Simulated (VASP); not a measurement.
Crystal: GaP2.

```xyz
3
Lattice="3.0171 0.0000 0.0000 -1.5086 2.6129 0.0000 0.0000 0.0000 7.1265" Properties=species:S:1:pos:R:3 pbc="T T T"
Ga    0.0000    1.7419    6.9632
P     0.0000    1.7419    2.3191
P     0.0000    0.0000    3.5676
```

The cell was generated, and may not be a known phase.

- Program: VASP 6.6.1
- Task: relaxation of cell and atoms
- Functional: PBE
- Potentials or basis: VASP PAW PBE potentials, release 64 (Ga_d, P)
- Cutoff: 500 eV
- k mesh: 7 × 7 × 3
- Occupations: gaussian, width 0.2 eV
- Spin: no spin polarisation

At the start: pressure 11.1 GPa; volume 18.73 Å³/atom.

**Question.** How do energy, volume and symmetry change on relaxing?

**Answer.** Over 10 steps the energy falls by 113.4 meV/atom and the volume is 21.95 Å³/atom (+17.2 %); space group P3m1 (No. 156, to 0.1 Å) before and after.

The path:
```
step  energy change (eV)  largest force (eV/Å)  pressure (GPa)  volume (Å³)
   1              0.0000                1.2893           11.10        56.18
   2             -0.1425                2.2724           -4.01        67.37
   3             -0.2467                1.2601            0.74        62.47
   4             -0.3306                0.3128            0.03        65.27
   5             -0.3317                0.2388           -0.08        65.68
   6             -0.3366                0.1494            0.11        65.65
   7             -0.3376                0.1548            0.26        65.63
   8             -0.3389                0.0590           -0.27        65.99
   9             -0.3389                0.0607           -0.23        65.97
  10             -0.3403                0.0564           -0.27        65.85
```

Final structure:
```xyz
3
Lattice="3.2408 0.0000 0.0000 -1.6204 2.8066 0.0000 0.0000 0.0000 7.2394" Properties=species:S:1:pos:R:3 pbc="T T T"
Ga    0.0000    1.8711    7.0056
P     0.0000    1.8711    2.4085
P     1.6204    2.8066    3.6392
```

Caveat: the volume moved by over 15 % at a fixed basis, so the end points are rough; an odd number of electrons without spin polarisation forces a metal; a magnetic or distorted state may lie lower; the relaxation stopped at a loose force limit of 0.08 eV/Å, so its end isn't a converged minimum.

Timing: the PBE cell relaxation behind this (3 atoms in its input) took 88 s (wall time) on one MPI rank of Intel Xeon 8481C. Launch command: `mpirun -np 1 vasp_std > vasp.out`. The host was shared with other jobs.
